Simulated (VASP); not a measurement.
# PbS2 (P-1) in VASP: single point with PBEsol

Aim: the single point of PbS2 with PBEsol.

Program: VASP 6.6.1. These are calculated values, not measurements. Logs are shortened: lines on timing, memory, paths and dates and some standing lists are left out, and cuts for length are marked.

## (1) The cell of the first run

The typed cell holds 12 atoms: a = 5.068 Å, b = 9.869 Å, c = 9.185 Å, α = 62.25°, β = 62.99°, γ = 49.69°.

## (2) Single point, PBEsol

INCAR reads:

```
SYSTEM = PbS2
PREC = Accurate ; ENCUT = 520
EDIFF = 1E-7 ; ISMEAR = -1
SIGMA = 0.05 ; LREAL = .False.
LASPH = .True. ; NELM = 60
ALGO = Normal ; ISIF = 2
LWAVE = .False. ; LCHARG = .True.
GGA = PS ; LELF = .True.
LVHAR = .True. ; NBANDS = 64
```

KPOINTS reads:

```
regular mesh
0
Gamma
  4 4 4
  0 0 0
```

POSCAR reads:

```
PbS2
1.0
    0.0955468739      3.1592918256      3.9619549737
    6.1333096783      0.3715268478      7.7233300318
    6.4910779281      6.4984580984     -0.0029530143
Pb S
4 8
Direct
    0.0029152183      0.0003386408      0.0804194375
    0.0028640218      0.0003357651      0.5804256832
    0.0031973166      0.5003873229     -0.0815415398
    0.0031392016      0.5003954356      0.4184638187
    0.7895632565      0.3537257321      0.3138610962
    0.2164840150      0.1470012836      0.1850279252
    0.7895963106      0.3537256012      0.8138521354
    0.2164757996      0.1469908718      0.6850367716
    0.7893717812      0.8535587187      0.4387758793
    0.2166983711      0.6471593280      0.0601036450
    0.7893378399      0.8535528404      0.9387821811
    0.2167102923      0.6471744200      0.5601080266
```

Potentials or basis: VASP PAW PBE potentials, release 64 (Pb_d, S).

The run is started by

```sh
cat potpaw_PBE.64/Pb_d/POTCAR potpaw_PBE.64/S/POTCAR > POTCAR
mpirun -np 1 vasp_std > vasp.out
```

OUTCAR:

```text
SYSTEM = PbS2
   PREC = Accurate
   ENCUT = 520
   EDIFF = 1E-7
   ISMEAR = -1
   LREAL = .False.
   LASPH = .True.
   NELM = 60
   ISIF = 2
   GGA = PS

 ion  position               nearest neighbor table
   1  0.003  0.000  0.080-   6 2.91   9 2.91  10 2.98   7 2.98  11 3.04   6 3.04   8 3.17  11 3.17

   2  0.003  0.000  0.580-  11 2.91   8 2.91  12 2.98   5 2.98   9 3.04   8 3.04   6 3.17   9 3.17

   3  0.003  0.500  0.918-  12 2.91   7 2.91  11 2.98   6 2.98  10 3.04   7 3.04   5 3.17  10 3.17

   4  0.003  0.500  0.418-   5 2.91  10 2.91   9 2.98   8 2.98  12 3.04   5 3.04   7 3.17  12 3.17

   5  0.790  0.354  0.314-   6 2.11   4 2.91   2 2.98   4 3.04   3 3.17
   6  0.216  0.147  0.185-   5 2.11   1 2.91   3 2.98   1 3.04   2 3.17
   7  0.790  0.354  0.814-   8 2.11   3 2.91   1 2.98   3 3.04   4 3.17
   8  0.216  0.147  0.685-   7 2.11   2 2.91   4 2.98   2 3.04   1 3.17
   9  0.789  0.854  0.439-  12 2.11   1 2.91   4 2.98   2 3.04   2 3.17
  10  0.217  0.647  0.060-  11 2.11   4 2.91   1 2.98   3 3.04   3 3.17
  11  0.789  0.854  0.939-  10 2.11   2 2.91   3 2.98   1 3.04   1 3.17
  12  0.217  0.647  0.560-   9 2.11   3 2.91   2 2.98   4 3.04   4 3.17

  LATTYP: Found a triclinic cell.
 ALAT       =     5.0682680728
 B/A-ratio  =     1.8122543705
 C/A-ratio  =     1.6592213354
 COS(alpha) =     0.0009673795
 COS(beta)  =     0.4461515034
 COS(gamma) =     0.4540949830

  Lattice vectors:

 A1 = (   0.0955468739,   3.1592918256,   3.9619549737)
 A2 = (   6.4910779281,   6.4984580984,  -0.0029530143)
 A3 = (  -5.9422159305,   5.9470568034,   0.2005799156)

Analysis of symmetry for initial positions (statically):
=====================================================================
 Subroutine PRICEL returns:
 Original cell was already a primitive cell.

 Routine SETGRP: Setting up the symmetry group for a
 triclinic supercell.

 Subroutine GETGRP returns: Found  1 space group operations
 (whereof  1 operations were pure point group operations)
 out of a pool of  2 trial point group operations.

The static configuration has the point symmetry C_1 .

Analysis of symmetry for dynamics (positions and initial velocities):
=====================================================================
 Subroutine PRICEL returns:
 Original cell was already a primitive cell.

 Routine SETGRP: Setting up the symmetry group for a
 triclinic supercell.

 Subroutine GETGRP returns: Found  1 space group operations
 (whereof  1 operations were pure point group operations)
 out of a pool of  2 trial point group operations.

The dynamic configuration has the point symmetry C_1 .

 Subroutine INISYM returns: Found  1 space group operations
 (whereof  1 operations are pure point group operations),
 and found     1 'primitive' translations

----------------------------------------------------------------------------------------

                                     Primitive cell

  volume of cell :     302.0028

  direct lattice vectors                    reciprocal lattice vectors
     0.095546874  3.159291826  3.961954974    -0.166193294  0.166060895  0.123990410
     6.133309678  0.371526848  7.723330032     0.085283749 -0.085156972  0.065848080
     6.491077928  6.498458098 -0.002953014     0.075920765  0.078019011 -0.064043841

  length of vectors
     5.068268073  9.869414703  9.184990966     0.265650247  0.137335347  0.126303374

  position of ions in fractional coordinates (direct lattice)
     0.002915218  0.000338641  0.080419437
     0.002864022  0.000335765  0.580425683
     0.003197317  0.500387323  0.918458460
     0.003139202  0.500395436  0.418463819
     0.789563257  0.353725732  0.313861096
     0.216484015  0.147001284  0.185027925
     0.789596311  0.353725601  0.813852135
     0.216475800  0.146990872  0.685036772
     0.789371781  0.853558719  0.438775879
     0.216698371  0.647159328  0.060103645
     0.789337840  0.853552840  0.938782181
     0.216710292  0.647174420  0.560108027

  ion indices of the primitive-cell ions
   primitive index   ion index
                 1           1
                 2           2
                 3           3
                 4           4
                 5           5
                 6           6
                 7           7
                 8           8
                 9           9
                10          10
                11          11
                12          12

----------------------------------------------------------------------------------------

 KPOINTS: regular mesh

Automatic generation of k-mesh.
 Grid dimensions read from file:
 generate k-points for:    4    4    4

 Generating k-lattice:

  Cartesian coordinates                     Fractional coordinates (reciprocal lattice)
    -0.041548323  0.041515224  0.030997603     0.250000000  0.000000000  0.000000000
     0.021320937 -0.021289243  0.016462020     0.000000000  0.250000000  0.000000000
     0.018980191  0.019504753 -0.016010960     0.000000000  0.000000000  0.250000000

  Length of vectors
     0.066412562  0.034333837  0.031575843

  Shift w.r.t. Gamma in fractional coordinates (k-lattice)
     0.000000000  0.000000000  0.000000000

 Subroutine IBZKPT returns following result:
 ===========================================

 Found     36 irreducible k-points:

 Following reciprocal coordinates:
            Coordinates               Weight
  0.000000  0.000000  0.000000      1.000000
  0.250000 -0.000000  0.000000      2.000000
  0.500000 -0.000000  0.000000      1.000000
  0.000000  0.250000 -0.000000      2.000000
  0.250000  0.250000 -0.000000      2.000000
  0.500000  0.250000  0.000000      2.000000
[... 16 lines left out ...]
  0.000000 -0.250000  0.250000      2.000000
  0.250000 -0.250000  0.250000      2.000000
 [... further k-points ...]
   k-points           NKPTS =     36   k-points in BZ     NKDIM =     36   number of bands    NBANDS=     64
   number of dos      NEDOS =    301   number of ions     NIONS =     12
   total plane-waves  NPLWV = 224000
   dimension x,y,z NGX =    40 NGY =   80 NGZ =   70
   dimension x,y,z NGXF=    80 NGYF=  160 NGZF=  140
   ions per type =               4   8
   NGX,Y,Z   is equivalent  to a cutoff of  13.12, 13.48, 12.67 a.u.
   NGXF,Y,Z  is equivalent  to a cutoff of  26.24, 26.95, 25.34 a.u.
 SYSTEM =  PbS2
   PREC   = accura    normal or accurate (medium, high low for compatibility)
   ISTART =      0    job   : 0-new  1-cont  2-samecut
   ICHARG =      2    charge: 1-file 2-atom 10-const
   ISPIN  =      1    spin polarized calculation?
   LNONCOLLINEAR =      F non collinear calculations
   LSORBIT =      F    spin-orbit coupling
   LASPH  =      T    aspherical Exc in radial PAW
   ENCUT  =  520.0 eV  38.22 Ry    6.18 a.u.   9.42 18.35 17.08*2*pi/ulx,y,z
   NELM   =     60;   NELMIN=  2; NELMDL= -5     # of ELM steps
   EDIFF  = 0.1E-06   stopping-criterion for ELM
   LREAL  =      F    real-space projection
   EDIFFG = 0.1E-05   stopping-criterion for IOM
   NSW    =      0    number of steps for IOM
   IBRION =     -1    ionic relax: 0-MD 1-quasi-New 2-CG
   NFREE  =      0    steps in history (QN), initial steepest desc. (CG)
   ISIF   =      2    stress and relaxation
   ISYM   =      2    0-nonsym 1-usesym 2-fastsym
   POTIM  = 0.5000    time-step for ionic-motion
   TEBEG  =    0.0;   TEEND  =   0.0 temperature during run
   PSTRESS=    0.0 pullay stress
   NELECT =     104.0000    total number of electrons
   NUPDOWN=      -1.0000    fix difference up-down
   EMIN   =  10.00;   EMAX   =-10.00  energy-range for DOS
   EFERMI =   0.00;   METHOD = LEGACY
   ISMEAR =    -1;   SIGMA  =   0.05  broadening in eV -4-tet -1-fermi 0-gaus
   EFERMI_NEDOS =   21; number of points for ismear=-14 and -15
   IALGO  =     38    algorithm
   IMIX   =      4    mixing-type and parameters
     AMIX     =   0.40;   BMIX     =  1.00
     AMIX_MAG =   1.60;   BMIX_MAG =  1.00
  volume/ion in A,a.u.               =      25.17       169.83
  Fermi-wavevector in a.u.,A,eV,Ry     =   1.147490  2.168442 17.915249  1.316734
  Thomas-Fermi vector in A             =   2.284170
   LORBIT       =      0    0 simple, 1 ext, 2 COOP (PROOUT), +10 PAW based schemes
   GGA     = PS    functional components
   LHFCALC =     F    Hartree Fock is set to
   AEXX    =    0.0000 exact exchange contribution
   IVDW    =     0    specifies the selected vdW correction
   LEPSILON=     F    determine dielectric tensor
   LRPA    =     F    only Hartree local field effects (RPA)
 non-spin polarized calculation
  energy-cutoff  :      520.00
  volume of cell :      302.00
 maximum number of plane-waves:      8154
 NGX is ok and might be reduce to    40
   NGX = 19   NGY = 37   NGZ = 35

 number of electron     104.0000002 magnetization

 Free energy of the ion-electron system (eV)
  ---------------------------------------------------
  ext. energy  EPLUGINS =         0.00000000
  ---------------------------------------------------
  free energy    TOTEN  =       -54.21751190 eV

  energy without entropy =      -54.21751100  energy(sigma->0) =      -54.21751145

 E-fermi :   5.4313     XC(G=0):  -9.5505

 val. band max:        4.7895539816   @ k =   0.2500   0.5000   0.2500
 cond. band min:       6.0687562217   @ k =   0.5000  -0.0000   0.2500
 fundamental gap:      1.2792022401
 Fermi energy:         5.4312693449

 k-point     1 :       0.0000    0.0000    0.0000
  band No.  band energies     occupation
      1     -11.8810      2.00000
      2     -11.8583      2.00000
      3     -11.7994      2.00000
      4     -11.7958      2.00000
      5     -11.7917      2.00000
      6     -11.7763      2.00000
[... 56 lines left out ...]
     63       8.2955      0.00000
     64       8.5345      0.00000

 k-point     2 :       0.2500   -0.0000    0.0000
  band No.  band energies     occupation
      1     -11.8651      2.00000
      2     -11.8646      2.00000
      3     -11.8340      2.00000
      4     -11.8032      2.00000
      5     -11.7858      2.00000
      6     -11.7835      2.00000
[... 1530 lines left out ...]
     63       8.6291      0.00000
     64       8.7731      0.00000

 [... further k-points ...]

------------------------ aborting loop because EDIFF is reached ----------------------------------------

  FORCE on cell =-STRESS in cart. coord.  units (eV):
  Direction    XX          YY          ZZ          XY          YZ          ZX
  --------------------------------------------------------------------------------------
  -------------------------------------------------------------------------------------
  Total       -0.2643644     -0.2690660     -0.0143921      0.1102841     -0.0185539      0.0038278
  in kB       -1.4024991     -1.4274422     -0.0763526      0.5850766     -0.0984318      0.0203069
  external PRESSURE =      -0.9687646 kB  Pullay stress =       0.0000000 kB

 VOLUME and BASIS-vectors are now :
 -----------------------------------------------------------------------------
  energy-cutoff  :      520.00
  volume of cell :      302.00
      direct lattice vectors                 reciprocal lattice vectors
     0.095546874  3.159291826  3.961954974    -0.166193294  0.166060895  0.123990410
     6.133309678  0.371526848  7.723330032     0.085283749 -0.085156972  0.065848080
     6.491077928  6.498458098 -0.002953014     0.075920765  0.078019011 -0.064043841

 POSITION                                       TOTAL-FORCE (eV/Angst)
 -----------------------------------------------------------------------------------
      0.52436      0.53194      0.01393        -0.003116     -0.002268      0.000608
      3.76992      3.78105      0.01223        -0.002979     -0.002169      0.001123
      9.03112      6.16457      3.87461         0.003127      0.002258     -0.000990
      5.78566      2.91520      3.87592         0.002811      0.002275     -0.000677
      4.28225      4.66549      5.85923        -0.073275      0.011276      0.009273
      2.12332      1.94095      1.99249         0.073291     -0.011226     -0.009235
      7.52773      7.91477      5.85788        -0.072568      0.011133      0.009084
      5.36885      5.19020      1.99090         0.072593     -0.011370     -0.009094
      8.15869      5.66234      9.71848        -0.010154      0.075246      0.006996
      4.38007      1.31563      5.85660         0.010498     -0.075407     -0.007161
     11.40423      8.91150      9.71682        -0.010161      0.075535      0.007371
      7.62573      4.56493      5.85528         0.009933     -0.075282     -0.007298
 -----------------------------------------------------------------------------------
    total drift:                               -0.000084      0.000005      0.000441

  FREE ENERGIE OF THE ION-ELECTRON SYSTEM (eV)
  ---------------------------------------------------
  free  energy   TOTEN  =       -54.2175118978 eV

  energy  without entropy=      -54.2175109996  energy(sigma->0) =      -54.21751145
```

It took 41 min on 1 thread of Oxide Virtual Turin-like, shared host; peak memory 0.78 GiB.

What came out:

| Item | Value |
| --- | --- |
| Free energy | -54.2175 eV |
| Pressure | -0.1 GPa |
| Largest force | 0.077 eV/Å |
| Band gap on the k mesh | 1.28 eV |

Forces on the atoms (eV/Å):
```
Pb  -0.003 -0.002  0.001
Pb  -0.003 -0.002  0.001
Pb   0.003  0.002 -0.001
Pb   0.003  0.002 -0.001
S   -0.073  0.011  0.009
S    0.073 -0.011 -0.009
S   -0.073  0.011  0.009
S    0.073 -0.011 -0.009
S   -0.010  0.075  0.007
S    0.010 -0.075 -0.007
S   -0.010  0.076  0.007
S    0.010 -0.075 -0.007
```

Stress tensor (GPa, compression positive):
```
-0.14  0.06  0.00
 0.06 -0.14 -0.01
 0.00 -0.01 -0.01
```

Levels at points of the mesh, in eV from the valence-band top:
```csv
k point,band 49,band 50,band 51,band 52,band 53,band 54,band 55,band 56
"(0.00, 0.00, 0.00)",-1.18,-0.76,-0.72,-0.01,1.48,2.11,2.25,2.67
"(0.50, 0.00, 0.00)",-0.76,-0.43,-0.09,-0.01,1.47,2.12,2.25,2.58
"(0.00, 0.50, 0.00)",-1.52,-1.12,-0.54,-0.24,1.48,1.91,1.98,1.98
"(0.50, 0.50, 0.00)",-0.54,-0.32,-0.32,-0.24,1.49,1.52,1.52,1.90
"(0.00, 0.00, 0.50)",-0.86,-0.86,-0.71,-0.71,1.47,1.47,2.33,2.33
"(0.50, 0.00, 0.50)",-0.75,-0.75,-0.29,-0.29,1.57,1.57,1.96,1.96
"(0.00, 0.50, 0.50)",-0.98,-0.98,-0.85,-0.85,1.33,1.33,2.04,2.04
"(0.50, 0.50, 0.50)",-0.56,-0.56,-0.42,-0.42,1.76,1.76,2.54,2.54
```

Caveat: the PAW data sets were made with another functional, which shifts forces and pressure a little; spin-orbit coupling is left out, which moves the levels of the heavy elements. A k mesh can miss the band edges.
